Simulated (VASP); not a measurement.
# TiN in VASP: single point with PBE

Aim: the single point of TiN with PBE.

Program: VASP 6.6.1. These are calculated values, not measurements. Logs are shortened: lines on timing, memory, paths and dates and some standing lists are left out, and cuts for length are marked.

**1. The cell of the first run**

The cell holds a slab with vacuum, 16 atoms: a = 6.244 Å, b = 6.244 Å, c = 26.560 Å, α = 90.00°, β = 90.00°, γ = 120.00°.

**2. Single point, PBE**

The input, INCAR:

```
PREC     = Accurate       # precision mode
ENCUT    = 520            # plane-wave cutoff, eV
EDIFF    = 1E-6           # SCF threshold, eV
ISMEAR   = 1              # smearing method
SIGMA    = 0.1            # smearing width, eV
LREAL    = F              # projectors in reciprocal space
LASPH    = T              # aspherical terms in the spheres
NELM     = 120            # most SCF steps
ALGO     = Normal         # electronic algorithm
ISIF     = 2              # what is computed and relaxed
LWAVE    = F              # write WAVECAR
LCHARG   = F              # write CHGCAR
LDIPOL   = T            
IDIPOL   = 3            
DIPOL    = 0.5 0.5 0.679
GGA      = PE             # functional
NBANDS   = 82             # bands
GGA_COMPAT= F            
NELMDL   = -8
```

The input, KPOINTS:

```
Automatic mesh
0
Gamma
  6 6 1
```

The input, POSCAR:

```
TiN
1.0
    5.4073332884      3.1219253297      0.0000000000
   -5.4073332884      3.1219253297      0.0000000000
    0.0000000000      0.0000000000     26.5603342744
Ti N
8 8
Direct
    0.3333333333      0.6666666667      0.6327330003
    0.2997168224      0.1498588158      0.6181358833
    0.8501419934      0.7002831776      0.6181358833
    0.8501411842      0.1498580066      0.6181358833
    0.6970435477      0.8485192000      0.7157242491
    0.6666666667      0.3333333333      0.7119843191
    0.1514808000      0.8485243478      0.7157242491
    0.1514756522      0.3029564523      0.7157242491
    0.5154662559      0.0309324856      0.6373046156
    0.5154662297      0.4845337441      0.6373046156
    1.0000000000      0.0000000000      0.6657188135
    0.9690675144      0.4845337703      0.6373046156
    0.8273671224      0.1726212243      0.7434203605
    0.8273787757      0.6547458981      0.7434203605
    0.3452541019      0.1726328776      0.7434203605
    0.3333333333      0.6666666667      0.7105254355
```

Potentials or basis: VASP PAW PBE potentials, release 64 (Ti_sv, N).

Command:

```bash
> cat potpaw_PBE.64/Ti_sv/POTCAR potpaw_PBE.64/N/POTCAR > POTCAR
> mpirun -np 1 vasp_std > vasp.out
```

OUTCAR:

```text
PREC = Accurate
   ENCUT = 520
   EDIFF = 1E-6
   ISMEAR = 1
   LREAL = F
   LASPH = T
   NELM = 120
   ISIF = 2
   GGA = PE
   NELMDL = -8

 ion  position               nearest neighbor table
   1  0.333  0.667  0.633-  12 1.97   9 1.97  10 1.97  16 2.07
   2  0.300  0.150  0.618-  10 1.90   9 1.90  11 2.06   4 2.81   3 2.81
   3  0.850  0.700  0.618-  12 1.90  10 1.90  11 2.06   4 2.81   2 2.81
   4  0.850  0.150  0.618-   9 1.90  12 1.90  11 2.06   3 2.81   2 2.81
   5  0.697  0.849  0.716-  13 1.91  14 1.91  16 1.97  11 2.11   7 2.84   8 2.84
   6  0.667  0.333  0.712-  13 1.93  14 1.93  15 1.93
   7  0.151  0.849  0.716-  14 1.91  15 1.91  16 1.97  11 2.11   8 2.84   5 2.84
   8  0.151  0.303  0.716-  15 1.91  13 1.91  16 1.97  11 2.11   7 2.84   5 2.84
   9  0.515  0.031  0.637-   4 1.90   2 1.90   1 1.97
  10  0.515  0.485  0.637-   2 1.90   3 1.90   1 1.97
  11  0.000  0.000  0.666-   4 2.06   3 2.06   2 2.06   7 2.11   5 2.11   8 2.11
  12  0.969  0.485  0.637-   3 1.90   4 1.90   1 1.97
  13  0.827  0.173  0.743-   5 1.91   8 1.91   6 1.93
  14  0.827  0.655  0.743-   7 1.91   5 1.91   6 1.93
  15  0.345  0.173  0.743-   8 1.91   7 1.91   6 1.93
  16  0.333  0.667  0.711-   7 1.97   5 1.97   8 1.97   1 2.07

  LATTYP: Found a hexagonal cell.
 ALAT       =     6.2438506593
 C/A-ratio  =     4.2538388125

  Lattice vectors:

 A1 = (   5.4073332884,   3.1219253297,   0.0000000000)
 A2 = (  -5.4073332884,   3.1219253297,   0.0000000000)
 A3 = (   0.0000000000,   0.0000000000,  26.5603342744)

Analysis of symmetry for initial positions (statically):
=====================================================================
 Subroutine PRICEL returns:
 Original cell was already a primitive cell.

 Routine SETGRP: Setting up the symmetry group for a
 hexagonal supercell.

 Subroutine GETGRP returns: Found  3 space group operations
 (whereof  3 operations were pure point group operations)
 out of a pool of 24 trial point group operations.

The static configuration has the point symmetry C_3 .

Analysis of symmetry for dynamics (positions and initial velocities):
=====================================================================
 Subroutine PRICEL returns:
 Original cell was already a primitive cell.

 Routine SETGRP: Setting up the symmetry group for a
 hexagonal supercell.

 Subroutine GETGRP returns: Found  3 space group operations
 (whereof  3 operations were pure point group operations)
 out of a pool of 24 trial point group operations.

The dynamic configuration has the point symmetry C_3 .

 Subroutine INISYM returns: Found  3 space group operations
 (whereof  3 operations are pure point group operations),
 and found     1 'primitive' translations

----------------------------------------------------------------------------------------

                                     Primitive cell

  volume of cell :     896.7455

  direct lattice vectors                    reciprocal lattice vectors
     5.407333288  3.121925330  0.000000000     0.092467021  0.160157578  0.000000000
    -5.407333288  3.121925330  0.000000000    -0.092467021  0.160157578  0.000000000
     0.000000000  0.000000000 26.560334274     0.000000000  0.000000000  0.037650129

  length of vectors
     6.243850659  6.243850659 26.560334274     0.184934042  0.184934042  0.037650129

  position of ions in fractional coordinates (direct lattice)
     0.333333333  0.666666667  0.632733000
     0.299716822  0.149858816  0.618135883
     0.850141993  0.700283178  0.618135883
     0.850141184  0.149858007  0.618135883
     0.697043548  0.848519200  0.715724249
     0.666666667  0.333333333  0.711984319
[... 8 lines left out ...]
     0.345254102  0.172632878  0.743420360
     0.333333333  0.666666667  0.710525436

  ion indices of the primitive-cell ions
   primitive index   ion index
                 1           1
                 2           2
                 3           3
                 4           4
                 5           5
                 6           6
[... 8 lines left out ...]
                15          15
                16          16

----------------------------------------------------------------------------------------

 KPOINTS: Automatic mesh

Automatic generation of k-mesh.
 Grid dimensions read from file:
 generate k-points for:    6    6    1

 Generating k-lattice:

  Cartesian coordinates                     Fractional coordinates (reciprocal lattice)
     0.015411170  0.026692930  0.000000000     0.166666667 -0.000000000  0.000000000
    -0.015411170  0.026692930  0.000000000    -0.000000000  0.166666667  0.000000000
     0.000000000  0.000000000  0.037650129     0.000000000  0.000000000  1.000000000

  Length of vectors
     0.030822340  0.030822340  0.037650129

  Shift w.r.t. Gamma in fractional coordinates (k-lattice)
     0.000000000  0.000000000  0.000000000

 Subroutine IBZKPT returns following result:
 ===========================================

 Found      8 irreducible k-points:

 Following reciprocal coordinates:
            Coordinates               Weight
  0.000000  0.000000  0.000000      1.000000
  0.166667  0.000000  0.000000      6.000000
  0.333333 -0.000000  0.000000      6.000000
  0.500000  0.000000  0.000000      3.000000
  0.166667  0.166667  0.000000      6.000000
  0.333333  0.166667  0.000000      6.000000
 -0.333333  0.500000  0.000000      6.000000
  0.333333  0.333333  0.000000      2.000000
   k-points           NKPTS =      8   k-points in BZ     NKDIM =      8   number of bands    NBANDS=     82
   number of dos      NEDOS =    301   number of ions     NIONS =     16
   total plane-waves  NPLWV = 460800
   dimension x,y,z NGX =    48 NGY =   48 NGZ =  200
   dimension x,y,z NGXF=    96 NGYF=   96 NGZF=  400
   ions per type =               8   8
   NGX,Y,Z   is equivalent  to a cutoff of  12.78, 12.78, 12.52 a.u.
   NGXF,Y,Z  is equivalent  to a cutoff of  25.56, 25.56, 25.04 a.u.
 SYSTEM =  unknown system
   PREC   = accura    normal or accurate (medium, high low for compatibility)
   ISTART =      0    job   : 0-new  1-cont  2-samecut
   ICHARG =      2    charge: 1-file 2-atom 10-const
   ISPIN  =      1    spin polarized calculation?
   LNONCOLLINEAR =      F non collinear calculations
   LSORBIT =      F    spin-orbit coupling
   LASPH  =      T    aspherical Exc in radial PAW
   ENCUT  =  520.0 eV  38.22 Ry    6.18 a.u.  11.61 11.61 49.38*2*pi/ulx,y,z
   NELM   =    120;   NELMIN=  2; NELMDL= -8     # of ELM steps
   EDIFF  = 0.1E-05   stopping-criterion for ELM
   LREAL  =      F    real-space projection
   EDIFFG = 0.1E-04   stopping-criterion for IOM
   NSW    =      0    number of steps for IOM
   IBRION =     -1    ionic relax: 0-MD 1-quasi-New 2-CG
   NFREE  =      0    steps in history (QN), initial steepest desc. (CG)
   ISIF   =      2    stress and relaxation
   ISYM   =      2    0-nonsym 1-usesym 2-fastsym
   POTIM  = 0.5000    time-step for ionic-motion
   TEBEG  =    0.0;   TEEND  =   0.0 temperature during run
   PSTRESS=    0.0 pullay stress
   NELECT =     136.0000    total number of electrons
   NUPDOWN=      -1.0000    fix difference up-down
   EMIN   =  10.00;   EMAX   =-10.00  energy-range for DOS
   EFERMI =   0.00;   METHOD = LEGACY
   ISMEAR =     1;   SIGMA  =   0.10  broadening in eV -4-tet -1-fermi 0-gaus
   EFERMI_NEDOS =   21; number of points for ismear=-14 and -15
   IALGO  =     38    algorithm
   IMIX   =      4    mixing-type and parameters
     AMIX     =   0.40;   BMIX     =  1.00
     AMIX_MAG =   1.60;   BMIX_MAG =  1.00
  volume/ion in A,a.u.               =      56.05       378.22
  Fermi-wavevector in a.u.,A,eV,Ry     =   0.873035  1.649796 10.370214  0.762189
  Thomas-Fermi vector in A             =   1.992368
   LORBIT       =      0    0 simple, 1 ext, 2 COOP (PROOUT), +10 PAW based schemes
   GGA     = PE    functional components
   LHFCALC =     F    Hartree Fock is set to
   AEXX    =    0.0000 exact exchange contribution
   IVDW    =     0    specifies the selected vdW correction
   LEPSILON=     F    determine dielectric tensor
   LRPA    =     F    only Hartree local field effects (RPA)
 non-spin polarized calculation
 Methfessel and Paxton  Order N= 1 SIGMA  =   0.10
  energy-cutoff  :      520.00
  volume of cell :      896.75
 maximum number of plane-waves:     24213
 NGX is ok and might be reduce to    48
   NGX = 23   NGY = 23   NGZ = 99

 dipolmoment           0.000000      0.000000     -0.097800 electrons x Angstroem

 number of electron     136.0000004 magnetization

 dipolmoment           0.000000      0.000000      0.157453 electrons x Angstroem

 Free energy of the ion-electron system (eV)
  ---------------------------------------------------
  ext. energy  EPLUGINS =         0.00000000
  ---------------------------------------------------
  free energy    TOTEN  =      -143.94847607 eV

  energy without entropy =     -143.93591877  energy(sigma->0) =     -143.94429030

 E-fermi :  -1.7440     XC(G=0):  -3.0325

 val. band max:       -1.7641092207   @ k =   0.5000   0.0000   0.0000
 cond. band min:      -1.7109099059   @ k =   0.3333   0.1667   0.0000
 fundamental gap:      0.0531993148
 Fermi energy:        -1.7439926599

 k-point     1 :       0.0000    0.0000    0.0000
  band No.  band energies     occupation
      1     -59.5904      2.00000
      2     -59.4711      2.00000
      3     -59.4200      2.00000
      4     -59.4200      2.00000
      5     -58.9973      2.00000
      6     -58.9393      2.00000
[... 72 lines left out ...]
     79      -0.3034     -0.00000
     80      -0.1702     -0.00000

 k-point     2 :       0.1667    0.0000    0.0000
  band No.  band energies     occupation
      1     -59.5898      2.00000
      2     -59.4705      2.00000
      3     -59.4212      2.00000
      4     -59.4200      2.00000
      5     -58.9954      2.00000
      6     -58.9413      2.00000
[... 72 lines left out ...]
     79      -0.2185     -0.00000
     80      -0.1767     -0.00000
[... 413 lines left out ...]
     79      -0.2873     -0.00000
     80      -0.1580     -0.00000

 k-point     8 :       0.3333    0.3333    0.0000
  band No.  band energies     occupation
      1     -59.5880      2.00000
      2     -59.4679      2.00000
      3     -59.4262      2.00000
      4     -59.4195      2.00000
      5     -58.9873      2.00000
      6     -58.9453      2.00000
[... 72 lines left out ...]
     79      -0.3160     -0.00000
     80      -0.1524     -0.00000
 [bands above 80 left out]

------------------------ aborting loop because EDIFF is reached ----------------------------------------

 vacuum level on the upper side and lower side of the slab       (xc-potential included)         0.318        -0.472

  FORCE on cell =-STRESS in cart. coord.  units (eV):
  Direction    XX          YY          ZZ          XY          YZ          ZX
  --------------------------------------------------------------------------------------
  -------------------------------------------------------------------------------------
  Total        6.9927869      6.9927869      0.0764771      0.0000000      0.0000000      0.0000000
  in kB       12.4937178     12.4937178      0.1366385      0.0000000      0.0000000      0.0000000
  external PRESSURE =       8.3746913 kB  Pullay stress =       0.0000000 kB

 VOLUME and BASIS-vectors are now :
 -----------------------------------------------------------------------------
  energy-cutoff  :      520.00
  volume of cell :      896.75
      direct lattice vectors                 reciprocal lattice vectors
     5.407333288  3.121925330  0.000000000     0.092467021  0.160157578  0.000000000
    -5.407333288  3.121925330  0.000000000    -0.092467021  0.160157578  0.000000000
     0.000000000  0.000000000 26.560334274     0.000000000  0.000000000  0.037650129

 POSITION                                       TOTAL-FORCE (eV/Angst)
 -----------------------------------------------------------------------------------
     -1.80244      3.12193     16.80560        -0.000000      0.000000      0.003627
      0.81033      1.40354     16.41790        -0.011014     -0.019128     -0.028638
      0.81034      4.84031     16.41790        -0.011058      0.019103     -0.028638
      3.78666      3.12192     16.41790         0.022073      0.000025     -0.028638
     -0.81908      4.82513     19.00988        -0.009064     -0.015825     -0.018543
      1.80244      3.12193     18.91054        -0.000000      0.000000     -0.060308
[... 8 lines left out ...]
      0.93342      1.61680     19.74549         0.000029     -0.000296      0.047662
     -1.80244      3.12193     18.87179        -0.000000      0.000000      0.003832
 -----------------------------------------------------------------------------------
    total drift:                                0.000006     -0.000000      0.004103

  FREE ENERGIE OF THE ION-ELECTRON SYSTEM (eV)
  ---------------------------------------------------
  free  energy   TOTEN  =      -143.9484760696 eV

  energy  without entropy=     -143.9359187733  energy(sigma->0) =     -143.94429030

 vacuum level on the upper side and lower side of the slab         3.064         2.241
```

Run time: 44 min. Hardware: 1 thread of Oxide Virtual Turin-like, shared host; peak memory 1.1 GiB.

What came out:

- Free energy: -143.9485 eV
- Largest force: 0.060 eV/Å
- Band gap on the k mesh: zero (bands 68 and 69 overlap by 0.01 eV)

Forces in eV/Å, atoms in the order of the input:
```
Ti   0.000  0.000  0.004
Ti  -0.011 -0.019 -0.029
Ti  -0.011  0.019 -0.029
Ti   0.022  0.000 -0.029
Ti  -0.009 -0.016 -0.019
Ti   0.000  0.000 -0.060
Ti   0.018  0.000 -0.019
Ti  -0.009  0.016 -0.019
N    0.001 -0.001  0.012
N   -0.001  0.000  0.012
N    0.000  0.000  0.016
N    0.001  0.001  0.012
N    0.000  0.000  0.048
N    0.000  0.000  0.048
N    0.000  0.000  0.048
N    0.000  0.000  0.004
```

The gap in the log of VASP goes by the Fermi energy; the results here count the filled bands.